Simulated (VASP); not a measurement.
# WS2 (R-3m) in VASP: single point with r2SCAN+rVV10

Aim: the single point of WS2 with r2SCAN+rVV10.

Program: VASP 6.6.1. These are calculated values, not measurements. Logs are shortened: lines on timing, memory, paths and dates and some standing lists are left out, and cuts for length are marked.

### Step 1. The cell of the first run

Symmetry: R-3m, No. 166, trigonal system. Conventional cell: a = 3.198 Å, b = 3.198 Å, c = 18.269 Å, α = 90.00°, β = 90.00°, γ = 120.00°. Within 3.2 Å of W (site symmetry -3m) lie 6 S at 2.42 Å and 6 W at 3.20 Å. S (site symmetry 3m) has 3 W at 2.42 Å and 6 S at 3.20 Å within 3.2 Å.

### Step 2. Single point, r2SCAN+rVV10

The input, POSCAR:

```
WS2
1.0
    1.5988630831      0.9231040314      6.0897309202
   -1.5988630831      0.9231040314      6.0897309202
    0.0000000000     -1.8462080628      6.0897309202
W S
1 2
Direct
    0.0000000000      0.0000000000      0.0000000000
    0.2477857051      0.2477857051      0.2477857051
    0.7522142949      0.7522142949      0.7522142949
```

The input, INCAR.step1:

```
PREC = Accurate
ENCUT = 520
ISMEAR = -1
SIGMA = 0.03
LREAL = False
LASPH = True
NELM = 60
NBANDS = 20
GGA = PE
ALGO = Normal
EDIFF = 1E-4
LWAVE = True
LCHARG = False
```

The input, INCAR.step2:

```
PREC = Accurate
ENCUT = 520
EDIFF = 1E-7
ISMEAR = -1
SIGMA = 0.03
LREAL = False
LASPH = True
NELM = 60
ALGO = Normal
ISIF = 2
LWAVE = False
LCHARG = False
METAGGA = R2SCAN
LMIXTAU = True
LUSE_VDW = True
IVDW_NL = 2
BPARAM = 11.95
CPARAM = 0.0093
NBANDS = 20
ISTART = 1
```

The input, KPOINTS:

```
regular mesh
0
Gamma
  10 10 10
```

Potentials or basis: VASP PAW PBE potentials, release 64 (W_sv, S).

Command:

```bash
$ cat potpaw_PBE.64/W_sv/POTCAR potpaw_PBE.64/S/POTCAR > POTCAR
$ cp INCAR.step1 INCAR
$ mpirun -np 1 vasp_std > vasp.out
$ cp INCAR.step2 INCAR
$ mpirun -np 1 vasp_std > vasp.out
```

OUTCAR:

```text
PREC = Accurate
   ENCUT = 520
   EDIFF = 1E-7
   ISMEAR = -1
   LREAL = False
   LASPH = True
   NELM = 60
   ISIF = 2
   METAGGA = R2SCAN
   IVDW_NL = 2
   BPARAM = 11.95
   ISTART = 1

 ion  position               nearest neighbor table
   1  0.000  0.000  0.000-   3 2.42   2 2.42   3 2.42   3 2.42   2 2.42   2 2.42
   2  0.248  0.248  0.248-   1 2.42   1 2.42   1 2.42
   3  0.752  0.752  0.752-   1 2.42   1 2.42   1 2.42

  LATTYP: Found a trigonal (rhomboedric) cell.
 ALAT       =     6.3634351487
 COS(alpha) =     0.8737389779

  Lattice vectors:

 A1 = (   1.5988630831,   0.9231040314,   6.0897309202)
 A2 = (  -1.5988630831,   0.9231040314,   6.0897309202)
 A3 = (   0.0000000000,  -1.8462080628,   6.0897309202)

Analysis of symmetry for initial positions (statically):
=====================================================================
 Subroutine PRICEL returns:
 Original cell was already a primitive cell.

 Routine SETGRP: Setting up the symmetry group for a
 trigonal (rhombohedral) supercell.

 Subroutine GETGRP returns: Found 12 space group operations
 (whereof 12 operations were pure point group operations)
 out of a pool of 12 trial point group operations.

The static configuration has the point symmetry D_3d.

Analysis of symmetry for dynamics (positions and initial velocities):
=====================================================================
 Subroutine PRICEL returns:
 Original cell was already a primitive cell.

 Routine SETGRP: Setting up the symmetry group for a
 trigonal (rhombohedral) supercell.

 Subroutine GETGRP returns: Found 12 space group operations
 (whereof 12 operations were pure point group operations)
 out of a pool of 12 trial point group operations.

The dynamic configuration has the point symmetry D_3d.

 Subroutine INISYM returns: Found 12 space group operations
 (whereof 12 operations are pure point group operations),
 and found     1 'primitive' translations

----------------------------------------------------------------------------------------

                                     Primitive cell

  volume of cell :      53.9276

  direct lattice vectors                    reciprocal lattice vectors
     1.598863083  0.923104031  6.089730920     0.312722212  0.180550253  0.054736956
    -1.598863083  0.923104031  6.089730920    -0.312722212  0.180550253  0.054736956
     0.000000000 -1.846208063  6.089730920     0.000000000 -0.361100507  0.054736956

  length of vectors
     6.363435149  6.363435149  6.363435149     0.365225561  0.365225561  0.365225561

  position of ions in fractional coordinates (direct lattice)
     0.000000000  0.000000000  0.000000000
     0.247785705  0.247785705  0.247785705
     0.752214295  0.752214295  0.752214295

  ion indices of the primitive-cell ions
   primitive index   ion index
                 1           1
                 2           2
                 3           3

----------------------------------------------------------------------------------------

 KPOINTS: regular mesh

Automatic generation of k-mesh.
 Grid dimensions read from file:
 generate k-points for:   10   10   10

 Generating k-lattice:

  Cartesian coordinates                     Fractional coordinates (reciprocal lattice)
     0.031272221  0.018055025  0.005473696     0.100000000  0.000000000 -0.000000000
    -0.031272221  0.018055025  0.005473696     0.000000000  0.100000000 -0.000000000
     0.000000000 -0.036110051  0.005473696    -0.000000000 -0.000000000  0.100000000

  Length of vectors
     0.036522556  0.036522556  0.036522556

  Shift w.r.t. Gamma in fractional coordinates (k-lattice)
     0.000000000  0.000000000  0.000000000

 Subroutine IBZKPT returns following result:
 ===========================================

 Found    116 irreducible k-points:

 Following reciprocal coordinates:
            Coordinates               Weight
  0.000000  0.000000  0.000000      1.000000
  0.100000 -0.000000 -0.000000      6.000000
  0.200000 -0.000000 -0.000000      6.000000
  0.300000 -0.000000 -0.000000      6.000000
  0.400000 -0.000000 -0.000000      6.000000
  0.500000 -0.000000 -0.000000      3.000000
[... 16 lines left out ...]
  0.300000  0.300000 -0.000000      6.000000
  0.400000  0.300000 -0.000000     12.000000
 [... further k-points ...]
   k-points           NKPTS =    116   k-points in BZ     NKDIM =    116   number of bands    NBANDS=     20
   number of dos      NEDOS =    301   number of ions     NIONS =      3
   total plane-waves  NPLWV = 110592
   dimension x,y,z NGX =    48 NGY =   48 NGZ =   48
   dimension x,y,z NGXF=    96 NGYF=   96 NGZF=   96
   ions per type =               1   2
   NGX,Y,Z   is equivalent  to a cutoff of  12.54, 12.54, 12.54 a.u.
   NGXF,Y,Z  is equivalent  to a cutoff of  25.08, 25.08, 25.08 a.u.
 SYSTEM =  unknown system
   PREC   = accura    normal or accurate (medium, high low for compatibility)
   ISTART =      1    job   : 0-new  1-cont  2-samecut
   ICHARG =      0    charge: 1-file 2-atom 10-const
   ISPIN  =      1    spin polarized calculation?
   LNONCOLLINEAR =      F non collinear calculations
   LSORBIT =      F    spin-orbit coupling
   LASPH  =      T    aspherical Exc in radial PAW
   ENCUT  =  520.0 eV  38.22 Ry    6.18 a.u.  11.83 11.83 11.83*2*pi/ulx,y,z
   NELM   =     60;   NELMIN=  2; NELMDL=  0     # of ELM steps
   EDIFF  = 0.1E-06   stopping-criterion for ELM
   LREAL  =      F    real-space projection
   EDIFFG = 0.1E-05   stopping-criterion for IOM
   NSW    =      0    number of steps for IOM
   IBRION =     -1    ionic relax: 0-MD 1-quasi-New 2-CG
   NFREE  =      0    steps in history (QN), initial steepest desc. (CG)
   ISIF   =      2    stress and relaxation
   ISYM   =      2    0-nonsym 1-usesym 2-fastsym
   POTIM  = 0.5000    time-step for ionic-motion
   TEBEG  =    0.0;   TEEND  =   0.0 temperature during run
   PSTRESS=    0.0 pullay stress
   NELECT =      26.0000    total number of electrons
   NUPDOWN=      -1.0000    fix difference up-down
   EMIN   =  10.00;   EMAX   =-10.00  energy-range for DOS
   EFERMI =   0.00;   METHOD = LEGACY
   ISMEAR =    -1;   SIGMA  =   0.03  broadening in eV -4-tet -1-fermi 0-gaus
   EFERMI_NEDOS =   21; number of points for ismear=-14 and -15
   IALGO  =     38    algorithm
   IMIX   =      4    mixing-type and parameters
     AMIX     =   0.40;   BMIX     =  1.00
     AMIX_MAG =   1.60;   BMIX_MAG =  1.00
  volume/ion in A,a.u.               =      17.98       121.31
  Fermi-wavevector in a.u.,A,eV,Ry     =   1.283696  2.425834 22.420706  1.647875
  Thomas-Fermi vector in A             =   2.415934
   LORBIT       =      0    0 simple, 1 ext, 2 COOP (PROOUT), +10 PAW based schemes
   METAGGA = R2SCAN    functional components
   LHFCALC =     F    Hartree Fock is set to
   AEXX    =    0.0000 exact exchange contribution
   IVDW_NL    =     2    kernel type
   BPARAM     =11.9500
   IVDW    =     0    specifies the selected vdW correction
   LEPSILON=     F    determine dielectric tensor
   LRPA    =     F    only Hartree local field effects (RPA)
 non-spin polarized calculation
  energy-cutoff  :      520.00
  volume of cell :       53.93
 maximum number of plane-waves:      1468
   NGX = 23   NGY = 23   NGZ = 23

 number of electron      26.0000000 magnetization

 Free energy of the ion-electron system (eV)
  ---------------------------------------------------
  ext. energy  EPLUGINS =         0.00000000
  ---------------------------------------------------
  free energy    TOTEN  =       -68.67321830 eV

  energy without entropy =      -68.67143258  energy(sigma->0) =      -68.67232544

 E-fermi :   7.4758     XC(G=0): -11.6717

 val. band max:        7.4706352032   @ k =   0.2000   0.1000   0.1000
 cond. band min:       7.5023516808   @ k =   0.5000   0.3000   0.1000
 fundamental gap:      0.0317164775
 Fermi energy:         7.4758258623

 k-point     1 :       0.0000    0.0000    0.0000
  band No.  band energies     occupation
      1     -69.4887      2.00000
      2     -32.9825      2.00000
      3     -32.9825      2.00000
      4     -32.9798      2.00000
      5      -8.9891      2.00000
      6      -7.0153      2.00000
[... 12 lines left out ...]
     19      13.7395      0.00000
     20      17.0930      0.00000

 k-point     2 :       0.1000   -0.0000   -0.0000
  band No.  band energies     occupation
      1     -69.4870      2.00000
      2     -33.0155      2.00000
      3     -32.9902      2.00000
      4     -32.9736      2.00000
      5      -8.8089      2.00000
      6      -6.9886      2.00000
[... 12 lines left out ...]
     19      14.4349      0.00000
     20      16.6308      0.00000

 k-point     3 :       0.2000   -0.0000   -0.0000
  band No.  band energies     occupation
      1     -69.4826      2.00000
      2     -33.1011      2.00000
      3     -33.0103      2.00000
      4     -32.9575      2.00000
      5      -8.3080      2.00000
      6      -6.9070      2.00000
[... 12 lines left out ...]
     19      15.2923      0.00000
     20      17.0308      0.00000

 k-point     4 :       0.3000   -0.0000   -0.0000
  band No.  band energies     occupation
      1     -69.4771      2.00000
      2     -33.2051      2.00000
      3     -33.0350      2.00000
      4     -32.9375      2.00000
      5      -7.6380      2.00000
      6      -6.7415      2.00000
[... 429 lines left out ...]
 k-point    23 :       0.3000    0.3000   -0.0000
  band No.  band energies     occupation
      1     -69.4771      2.00000
      2     -33.2051      2.00000
      3     -33.0350      2.00000
      4     -32.9375      2.00000
      5      -7.5222      2.00000
      6      -6.8931      2.00000
[... 12 lines left out ...]
     19      14.5149      0.00000
     20      16.0867      0.00000

 k-point    24 :       0.4000    0.3000   -0.0000
  band No.  band energies     occupation
      1     -69.4740      2.00000
      2     -33.2485      2.00000
      3     -33.0632      2.00000
      4     -32.9263      2.00000
      5      -7.0781      2.00000
      6      -6.7854      2.00000
[... 12 lines left out ...]
     19      14.5512      0.00000
     20      16.0679      0.00000

 [... further k-points ...]

------------------------ aborting loop because EDIFF is reached ----------------------------------------

  FORCE on cell =-STRESS in cart. coord.  units (eV):
  Direction    XX          YY          ZZ          XY          YZ          ZX
  --------------------------------------------------------------------------------------
  -------------------------------------------------------------------------------------
  Total        0.0841404      0.0841404      0.1258401      0.0000000      0.0000000      0.0000000
  in kB        2.4997934      2.4997934      3.7386796      0.0000000      0.0000000      0.0000000
  external PRESSURE =       2.9127555 kB  Pullay stress =       0.0000000 kB

 VOLUME and BASIS-vectors are now :
 -----------------------------------------------------------------------------
  energy-cutoff  :      520.00
  volume of cell :       53.93
      direct lattice vectors                 reciprocal lattice vectors
     1.598863083  0.923104031  6.089730920     0.312722212  0.180550253  0.054736956
    -1.598863083  0.923104031  6.089730920    -0.312722212  0.180550253  0.054736956
     0.000000000 -1.846208063  6.089730920     0.000000000 -0.361100507  0.054736956

 POSITION                                       TOTAL-FORCE (eV/Angst)
 -----------------------------------------------------------------------------------
      0.00000      0.00000      0.00000        -0.000000      0.000000     -0.000000
      0.00000      0.00000      4.52684         0.000000     -0.000000     -0.005559
      0.00000      0.00000     13.74235         0.000000     -0.000000      0.005559
 -----------------------------------------------------------------------------------
    total drift:                               -0.000000     -0.000000      0.000000

  FREE ENERGIE OF THE ION-ELECTRON SYSTEM (eV)
  ---------------------------------------------------
  free  energy   TOTEN  =       -68.6732183035 eV

  energy  without entropy=      -68.6714325810  energy(sigma->0) =      -68.67232544
```

Run time: 13 min. Hardware: 1 thread of Intel Xeon 6975P-C (Granite Rapids), shared host; peak memory 0.8 GiB.

What came out:

```
Free energy            : -68.6732 eV
Pressure               : 0.3 GPa
Largest force          : 0.006 eV/Å
Band gap on the k mesh : zero (bands 13 and 14 overlap by 1.18 eV)
```

Forces in eV/Å, atoms in the order of the input:
```
W    0.000  0.000  0.000
S    0.000  0.000 -0.006
S    0.000  0.000  0.006
```

Levels at points of the mesh, in eV from the Fermi level:
```csv
k point,band 11,band 12,band 13,band 14,band 15,band 16
"(0.00, 0.00, 0.00)",-1.33,-0.88,-0.88,-0.64,-0.64,3.53
"(0.50, 0.00, 0.00)",-3.49,-2.13,-2.07,1.70,2.56,3.69
"(0.50, 0.50, 0.00)",-3.46,-2.49,-2.34,1.70,2.33,4.14
"(0.50, 0.50, 0.50)",-0.87,-0.87,-0.77,-0.77,-0.12,3.67
```

Caveat: the PAW data sets were made with another functional, which shifts forces and pressure a little; spin-orbit coupling is left out, which moves the levels of the heavy elements.

The gap in the log of VASP goes by the Fermi energy; the results here count the filled bands.